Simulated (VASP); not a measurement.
# SiRu (Pm-3m) in VASP: notebook, part 2 of 2

VASP 6.6.1.

**3. Single point, PBE**

This run uses another cell than the first one, of 12.72 Å³/atom, 0.968 times its volume.

The input, INCAR:

```
SYSTEM = SiRu
PREC     = Accurate       ! precision mode
ENCUT    = 500            ! plane-wave cutoff, eV
EDIFF    = 1E-6           ! SCF threshold, eV
ISMEAR   = -1             ! smearing method
SIGMA    = 0.05           ! smearing width, eV
LREAL    = .FALSE.        ! projectors in reciprocal space
LASPH    = .TRUE.         ! aspherical terms in the spheres
NELM     = 120            ! most SCF steps
ALGO     = Normal         ! electronic algorithm
ISIF     = 2              ! what is computed and relaxed
LWAVE    = .FALSE.        ! write WAVECAR
LCHARG   = .FALSE.        ! write CHGCAR
GGA      = PE             ! functional
NBANDS   = 16             ! bands
GGA_COMPAT= .FALSE.
```

The input, KPOINTS:

```
regular mesh
0
G
  7 7 7
  0 0 0
```

The input, POSCAR:

```
SiRu
1.0
    2.9407603074      0.0000000000      0.0000000000
    0.0000000000      2.9407603074      0.0000000000
    0.0000000000      0.0000000000      2.9407603074
Ru Si
1 1
Direct
    0.0000000000      0.0000000000      0.0000000000
    0.5000000000      0.5000000000      0.5000000000
```

Potentials or basis: VASP PAW PBE potentials, release 64 (Ru_pv, Si).

Run with:

```sh
$ cat potpaw_PBE.64/Ru_pv/POTCAR potpaw_PBE.64/Si/POTCAR > POTCAR
$ mpirun -np 1 vasp_std > vasp.out
```

It took 6.3 s on 1 thread of Intel Xeon Platinum 8259CL at 2.50GHz (Skylake/Cascade Lake), shared host; peak memory 0.13 GiB.

It converged, with:

- Free energy: -15.8753 eV
- Pressure: 0.0 GPa
- Band gap on the k mesh: zero (band 9 reaches 12.95 eV, above the bottom of band 10 at 12.86 eV)

Levels at points of the mesh, in eV from the Fermi level:
```
           k point  band 5  band 6  band 7  band 8  band 9  band 10  band 11  band 12  band 13  band 14
(0.00, 0.00, 0.00)   -4.82   -4.82   -0.76   -0.76   -0.76     2.75     2.75     2.75     9.47     9.47
```

**4. Single point, PBE, non-collinear spin, zero start, spin-orbit coupling**

This run uses another cell than the first one, of 12.72 Å³/atom, 0.968 times its volume.

The input, INCAR:

```
SYSTEM = SiRu
  PREC = Accurate
  ENCUT = 500
  EDIFF = 1E-6
  ISMEAR = -1
  SIGMA = 0.05
  LREAL = .False.
  LASPH = .True.
  NELM = 200
  ALGO = Normal
  ISIF = 2
  LWAVE = .False.
  LCHARG = .True.
  MAGMOM = 0 0 0 0 0 0
  LORBIT = 11
  LSORBIT = .True.
  GGA_COMPAT = .False.
  LORBMOM = .True.
  LMAXMIX = 4
  GGA = PE
  LVHAR = .True.
  NBANDS = 30
```

The input, KPOINTS:

```
regular mesh
0
Gamma
  7 7 7
  0 0 0
```

The input, POSCAR:

```
SiRu
1.0
    2.9408060222      0.0000000000      0.0000000000
    0.0000000000      2.9408060222      0.0000000000
    0.0000000000      0.0000000000      2.9408060222
Ru Si
1 1
Direct
    0.0000000000      0.0000000000      0.0000000000
    0.5000000000      0.5000000000      0.5000000000
```

Potentials or basis: VASP PAW PBE potentials, release 64 (Ru_pv, Si).

Run with:

```sh
$ cat potpaw_PBE.64/Ru_pv/POTCAR potpaw_PBE.64/Si/POTCAR > POTCAR
$ mpirun -np 1 vasp_ncl > vasp.out
```

OUTCAR:

```text
SYSTEM = SiRu
   PREC = Accurate
   ENCUT = 500
   EDIFF = 1E-6
   ISMEAR = -1
   LREAL = .False.
   LASPH = .True.
   NELM = 200
   ISIF = 2
   LORBIT = 11
   LSORBIT = .True.
   GGA = PE

 ion  position               nearest neighbor table
   1  0.000  0.000  0.000-   2 2.55   2 2.55   2 2.55   2 2.55   2 2.55   2 2.55   2 2.55   2 2.55

   2  0.500  0.500  0.500-   1 2.55   1 2.55   1 2.55   1 2.55   1 2.55   1 2.55   1 2.55   1 2.55

  LATTYP: Found a simple cubic cell.
 ALAT       =     2.9408060222

  Lattice vectors:

 A1 = (   2.9408060222,   0.0000000000,   0.0000000000)
 A2 = (   0.0000000000,   2.9408060222,   0.0000000000)
 A3 = (   0.0000000000,   0.0000000000,   2.9408060222)

Analysis of symmetry for initial positions (statically):
=====================================================================
 Subroutine PRICEL returns:
 Original cell was already a primitive cell.

 Routine SETGRP: Setting up the symmetry group for a
 simple cubic supercell.

 Subroutine GETGRP returns: Found 48 space group operations
 (whereof 48 operations were pure point group operations)
 out of a pool of 48 trial point group operations.

The static configuration has the point symmetry O_h .

Analysis of symmetry for dynamics (positions and initial velocities):
=====================================================================
 Subroutine PRICEL returns:
 Original cell was already a primitive cell.

 Routine SETGRP: Setting up the symmetry group for a
 simple cubic supercell.

 Subroutine GETGRP returns: Found 48 space group operations
 (whereof 48 operations were pure point group operations)
 out of a pool of 48 trial point group operations.

The dynamic configuration has the point symmetry O_h .

Analysis of structural, dynamic, and magnetic symmetry:
=====================================================================
 Subroutine PRICEL returns:
 Original cell was already a primitive cell.

 Routine SETGRP: Setting up the symmetry group for a
[... 864 lines left out ...]
  1         0.000   0.000   0.000
  2         0.000   0.000   0.000
 ----------------------------------------
            0.000   0.000   0.000

 orbital moment (z)

 # of ion     p       d       tot
 ----------------------------------------
  1         0.000   0.000   0.000
  2         0.000   0.000   0.000
 ----------------------------------------
            0.000   0.000   0.000

 Spin-Orbit-Coupling matrix elements

 Ion:    1  E_soc:     -0.2573022
 l=   1
     0.0000000    -0.0365060    -0.0365060
    -0.0365060     0.0000000    -0.0365060
    -0.0365060    -0.0365060     0.0000000
 l=   2
     0.0000000    -0.0011944     0.0000000    -0.0011944    -0.0051832
    -0.0011944     0.0000000    -0.0038874    -0.0011944    -0.0012958
     0.0000000    -0.0038874     0.0000000    -0.0038874     0.0000000
    -0.0011944    -0.0011944    -0.0038874     0.0000000    -0.0012958
    -0.0051832    -0.0012958     0.0000000    -0.0012958     0.0000000
 l=   3
     0.0000000     0.0000000     0.0000000     0.0000000     0.0000000     0.0000000     0.0000000
     0.0000000     0.0000000     0.0000000     0.0000000     0.0000000     0.0000000     0.0000000
     0.0000000     0.0000000     0.0000000     0.0000000     0.0000000     0.0000000     0.0000000
     0.0000000     0.0000000     0.0000000     0.0000000     0.0000000     0.0000000     0.0000000
     0.0000000     0.0000000     0.0000000     0.0000000     0.0000000     0.0000000     0.0000000
     0.0000000     0.0000000     0.0000000     0.0000000     0.0000000     0.0000000     0.0000000
     0.0000000     0.0000000     0.0000000     0.0000000     0.0000000     0.0000000     0.0000000

 Ion:    2  E_soc:     -0.0006458
 l=   1
     0.0000000    -0.0001076    -0.0001076
    -0.0001076     0.0000000    -0.0001076
    -0.0001076    -0.0001076     0.0000000
 l=   2
     0.0000000     0.0000000     0.0000000     0.0000000     0.0000000
     0.0000000     0.0000000     0.0000000     0.0000000     0.0000000
     0.0000000     0.0000000     0.0000000     0.0000000     0.0000000
     0.0000000     0.0000000     0.0000000     0.0000000     0.0000000
     0.0000000     0.0000000     0.0000000     0.0000000     0.0000000
 l=   3
     0.0000000     0.0000000     0.0000000     0.0000000     0.0000000     0.0000000     0.0000000
     0.0000000     0.0000000     0.0000000     0.0000000     0.0000000     0.0000000     0.0000000
     0.0000000     0.0000000     0.0000000     0.0000000     0.0000000     0.0000000     0.0000000
     0.0000000     0.0000000     0.0000000     0.0000000     0.0000000     0.0000000     0.0000000
     0.0000000     0.0000000     0.0000000     0.0000000     0.0000000     0.0000000     0.0000000
     0.0000000     0.0000000     0.0000000     0.0000000     0.0000000     0.0000000     0.0000000
     0.0000000     0.0000000     0.0000000     0.0000000     0.0000000     0.0000000     0.0000000

 total charge

# of ion       s       p       d       tot
------------------------------------------
    1        0.323   6.296   6.217  12.836
    2        0.741   0.825   0.000   1.566
--------------------------------------------------
tot          1.064   7.121   6.217  14.402

 magnetization (x)

# of ion       s       p       d       tot
------------------------------------------
    1        0.000  -0.000  -0.000   0.000
    2        0.000  -0.000   0.000  -0.000
--------------------------------------------------
tot          0.000  -0.000  -0.000   0.000

 magnetization (y)

# of ion       s       p       d       tot
------------------------------------------
    1       -0.000   0.000   0.000  -0.000
    2        0.000  -0.000   0.000  -0.000
--------------------------------------------------
tot         -0.000   0.000   0.000  -0.000

 magnetization (z)

# of ion       s       p       d       tot
------------------------------------------
    1        0.000   0.000   0.000   0.000
    2       -0.000  -0.000   0.000  -0.000
--------------------------------------------------
tot          0.000   0.000   0.000   0.000
```

OSZICAR:

```text
N       E                     dE             d eps       ncg     rms          rms(c)
DAV:   1     0.159591713147E+03    0.15959E+03   -0.95412E+03  1200   0.117E+03
DAV:   2    -0.117996924386E+02   -0.17139E+03   -0.16474E+03  1302   0.364E+02
DAV:   3    -0.166812577178E+02   -0.48816E+01   -0.48172E+01  1412   0.635E+01
DAV:   4    -0.167329752765E+02   -0.51718E-01   -0.51651E-01  1464   0.617E+00
DAV:   5    -0.167342693177E+02   -0.12940E-02   -0.12934E-02  1482   0.863E-01    0.160E+01
DAV:   6    -0.161388637585E+02    0.59541E+00   -0.28557E+00  1314   0.194E+01    0.412E+00
DAV:   7    -0.160279871028E+02    0.11088E+00   -0.57451E-01  1320   0.721E+00    0.384E+00
DAV:   8    -0.160047225096E+02    0.23265E-01   -0.56582E-02  1386   0.242E+00    0.595E-01
DAV:   9    -0.160045578224E+02    0.16469E-03   -0.17700E-03  1418   0.313E-01    0.279E-01
DAV:  10    -0.160044853585E+02    0.72464E-04   -0.22896E-04  1398   0.165E-01    0.165E-01
DAV:  11    -0.160044944877E+02   -0.91293E-05   -0.78443E-05  1408   0.102E-01    0.113E-02
DAV:  12    -0.160044911573E+02    0.33305E-05   -0.85043E-06  1396   0.346E-02    0.665E-03
DAV:  13    -0.160044908288E+02    0.32846E-06   -0.18722E-07   878   0.437E-03
   1 F= -.16004491E+02 E0= -.16000770E+02  d E =-.744264E-02  mag=    -0.0000    -0.0000     0.0000
```

stdout:

```text
POSCAR found type information on POSCAR RuSi
 POSCAR found :  2 types and       2 ions
 scaLAPACK will be used
 LDA part: xc-table for (Slater+PW92), standard interpolation
 POSCAR, INCAR and KPOINTS ok, starting setup
 FFT: planning ... GRIDC
 FFT: planning ... GRID_SOFT
 FFT: planning ... GRID
 WAVECAR not read
 entering main loop
```

It took 29 s on 1 thread of Intel Xeon Platinum 8259CL at 2.50GHz (Skylake/Cascade Lake), shared host; peak memory 0.2 GiB.

What came out:

| Item | Value |
| --- | --- |
| Free energy | -16.0045 eV |
| Pressure | 0.0 GPa |
| Net moment | 0.00 μB per cell |
| Valence electrons inside the program's atomic spheres | Ru 12.84; Si 1.57 |

Moments on the atoms (μB; x, y, z):
```
Ru  0.00 0.00 0.00
Si  0.00 0.00 0.00
```

**5. The runs side by side**

| level | spin | cell | k mesh | cutoff (eV) | gap on the mesh (eV) | pressure (GPa) |
| --- | --- | --- | --- | --- | --- | --- |
| r2SCAN | off | a = 2.973 Å, 2 atoms | 9 × 9 × 9 | 550 | none | -14.0 |
| PBE | off | a = 2.941 Å, 2 atoms | 7 × 7 × 7 | 500 | none | 0.0 |
| PBE | non-collinear, zero start, SOC | a = 2.941 Å, 2 atoms | 7 × 7 × 7 | 500 | - | 0.0 |

Alike in all rows: task single point; potentials or basis VASP PAW PBE potentials, release 64 (Ru_pv, Si); smearing fermi-dirac 0.05 eV.

Caveats: the PAW data sets were made with another functional, which shifts forces and pressure a little (some runs).

Absolute energies hang on the potentials; compare differences alone.
